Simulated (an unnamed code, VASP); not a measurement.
# BN in VASP and in the unnamed code

```xyz
4
Lattice="2.5052 0.0000 0.0000 -1.2526 2.1695 0.0000 0.0000 0.0000 4.1185" Properties=species:S:1:pos:R:3 pbc="T T T"
B     0.0000    1.4464   -0.0008
B     1.2526    0.7232    2.0585
N     0.0000    1.4464    1.5411
N     1.2526    0.7232    3.6004
```

Change from the starting cell: strained cell.

Alike in both runs: functional r2SCAN; k mesh 9 × 9 × 6; occupations gaussian, width 0.02 eV; no spin polarisation.

The unnamed code relaxed the structure, and its values are those at the end. VASP's run is a single point on that final structure, the one shown.

|  | VASP | unnamed code |
| --- | --- | --- |
| version | VASP 6.6.1 | unnamed code |
| potentials or method | VASP PAW PBE potentials, release 64 (B_h, N_h) | scalar-relativistic, plane waves, PAW |
| plane-wave cutoff (eV) | 1460 | 500 |
| valence electrons in the cell | 16 | 16 |

|  | VASP | unnamed code | unnamed code less VASP |
| --- | --- | --- | --- |
| gap on the k mesh at the Fermi level (eV) | 5.67 | 5.68 | +0.009 |
| least direct gap on the mesh (eV) | 9.22 | 9.22 | 0.000 |
| pressure (GPa) | 22.0 | 22.1 | +0.17 |

VASP's potentials were made for PBE, not for r2SCAN. With one functional, cell and mesh, what is left measures potentials, basis and numerics. The unnamed code's warnings: stress scf threshold loose.

Cost of the runs:

- unnamed code: 3 s of wall time on 4 threads of an Arm Neoverse V2, started by `dft run input.yaml --threads 4 --pin off --max-ram 10240MiB --backend cpu --events-out ev --progress --plain --runs-dir out`.

Each time is that of a single run on a shared host, so it is rough. The unnamed code's time covers its whole relaxation, of 3 steps. The unnamed code was a development build.
